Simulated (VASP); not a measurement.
Runs of VASP 6.6.1 on Cu. The structure is that of space group Fm-3m (No. 225), or close to it. The cells are those of the table. 

```csv
level,potentials or basis,cell,k mesh,cutoff (eV),grid for exact exchange (PRECFOCK),share of exact exchange,gap on the mesh (eV),pressure (GPa)
r2SCAN+D4,"VASP PAW PBE potentials, release 64 (Cu_sv_GW)","a = 2.573 Å, angles 60.0°, 1 atom",13 × 13 × 13,900,-,-,none,-9.5
RPBE,"VASP PAW PBE potentials, release 64 (Cu)","a = 2.596 Å, angles 60.0°, 1 atom",13 × 13 × 13,600,-,-,none,0.7
r2SCAN+D4,"VASP PAW PBE potentials, release 64 (Cu_sv_GW)","a = 2.606 Å, angles 60.0°, 1 atom",13 × 13 × 13,900,-,-,none,(a)
revPBE,"VASP PAW PBE potentials, release 64 (Cu)","a = 2.588 Å, angles 60.0°, 1 atom",13 × 13 × 13,600,-,-,none,0.7
HF,"VASP PAW PBE potentials, release 64 (Cu)","a = 2.556 Å, angles 60.0°, 1 atom",7 × 7 × 7,520,Normal,1,none,23.1
```

Alike in all rows: task single point; no spin polarisation; smearing fermi-dirac 0.05 eV.

**Question.** Estimate the missing entries.

**Answer.** (a) -13.7.

Caveats: some runs use coarse meshes; the PAW data sets were made with another functional, which shifts forces and pressure a little; the cell stands under tension (at least some runs).

A gap of «none» marks levels without a gap at the run's occupations.

The runs don't all hold the same shells in valence.

Wall times: revPBE single point, 8.5 s; RPBE single point, 9.7 s; r2SCAN+D4 single point (2 runs), 2.7 to 5.4 min each; HF single point, 18 min. They ran on one MPI rank of various AMD EPYC and Intel Xeon processors. Launch command: `mpirun -np 1 vasp_std > vasp.out`. The times give a sense of scale, and aren't a controlled comparison. The hosts were shared with other jobs, which can slow a run.
